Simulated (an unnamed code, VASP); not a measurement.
**Ir12S: VASP beside the unnamed code**

The input INCAR:

```
SYSTEM = Ir12S
ALGO = Normal
DIPOL = 0.5 0.5 0.295
EDIFF = 1E-6
ENCUT = 520
GGA = PE
IDIPOL = 3
ISIF = 2
ISMEAR = 0
IVDW = 12
LASPH = .TRUE.
LCHARG = .FALSE.
LDIPOL = .TRUE.
LREAL = .FALSE.
LWAVE = .FALSE.
NBANDS = 69
NELM = 100
PREC = Accurate
SIGMA = 0.1
```

KPOINTS

```
k-points
0
G
  5 5 1
  0 0 0
```

Contents of POSCAR:

```
Ir12S
1.0
    5.4309029918      0.0000000000      0.0000000000
    0.0000000000      5.4309029918      0.0000000000
    0.0000000000      0.0000000000     21.0013955423
Ir S
12 1
Direct
    0.2500000000      0.2500000000      0.1904635333
    0.2500000000      0.7500000000      0.1904635333
    0.7500000000      0.2500000000      0.1904635333
    0.7500000000      0.7500000000      0.1904635333
    0.0000000000      0.0000000000      0.2785823619
    0.0000000000      0.5000000000      0.2785823619
    0.5000000000      0.0000000000      0.2785823619
    0.5000000000      0.5000000000      0.2785823619
    0.2500000000      0.2500000000      0.3667087517
    0.2500000000      0.7500000000      0.3667087517
    0.7500000000      0.2500000000      0.3667087517
    0.7500000000      0.7500000000      0.3667087517
    0.3333333333      0.4166666667      0.4857484600
```

Input for the unnamed code:

```yaml
crystal:
  lattice:
    - [5.4309029918, 0.0, 0.0]
    - [0.0, 5.4309029918, 0.0]
    - [0.0, 0.0, 21.0013955423]
  atoms:
    - { symbol: Ir, position: [0.25, 0.25, 0.1904635333] }
    - { symbol: Ir, position: [0.25, 0.75, 0.1904635333] }
    - { symbol: Ir, position: [0.75, 0.25, 0.1904635333] }
    - { symbol: Ir, position: [0.75, 0.75, 0.1904635333] }
    - { symbol: Ir, position: [0.0, 0.0, 0.2785823619] }
    - { symbol: Ir, position: [0.0, 0.5, 0.2785823619] }
    - { symbol: Ir, position: [0.5, 0.0, 0.2785823619] }
    - { symbol: Ir, position: [0.5, 0.5, 0.2785823619] }
    - { symbol: Ir, position: [0.25, 0.25, 0.3667087517] }
    - { symbol: Ir, position: [0.25, 0.75, 0.3667087517] }
    - { symbol: Ir, position: [0.75, 0.25, 0.3667087517] }
    - { symbol: Ir, position: [0.75, 0.75, 0.3667087517] }
    - { symbol: S, position: [0.3333333333, 0.4166666667, 0.48574846] }
basis:
  ecutwfc: 420
kpoints:
  mp_grid: { grid: [5, 5, 1] }
hamiltonian:
  xc: pbe
  pseudopotentials: { kind: paw, paw: { folder: soft_1 } }
  dispersion: d3bj
scf:
  occupations: { method: gaussian, width: 0.1 }
output:
  forces: true
  eigenvalues: true
efield:
  axis: 3
  dipole_correction: true
  ramp_width: 0.04
```

Alike in both runs: task single point; functional PBE; dispersion D3(BJ); k mesh 5 × 5 × 1; occupations gaussian, width 0.1 eV; no spin polarisation.

|  | VASP | unnamed code |
| --- | --- | --- |
| version | VASP 6.6.1 | unnamed code |
| potentials or method | VASP PAW PBE potentials, release 64 (Ir, S) | scalar-relativistic, plane waves, PAW |
| plane-wave cutoff (eV) | 520 | 420 |
| valence electrons in the cell | 114 | 210 |

The unnamed code gave:

- gap on the k mesh at the Fermi level (eV): none
- rms of the force components (eV/Å): 0.739

Q: Which values does VASP return?

A: gap on the k mesh at the Fermi level (eV): none; rms of the force components (eV/Å): 0.747.

Atom by atom the forces differ by 0.025 eV/Å (rms over components). A gap of «none» marks a metal or a gap that the smearing closes. VASP's potentials hold 114 valence electrons a cell and the unnamed code's 210, so a difference there can come from the potentials and not from the codes.

Spin-orbit coupling is off throughout.

Time and hardware:

|  | VASP | unnamed code |
| --- | --- | --- |
| wall time | not given | 106 s |
| run on | 1 core | 2 threads |
| processor | Intel Xeon 8259CL | Arm Neoverse N1 |
| launch command | `mpirun -np 1 vasp_std > vasp.out` | `dft run input.yaml --threads 2 --pin off --max-ram 6144MiB --backend cpu --events-out ev --progress --plain --runs-dir out` |

Each time is that of a single run on a host shared with other jobs, which can slow it. A time includes anything else that the run computed. The unnamed code was a development build.
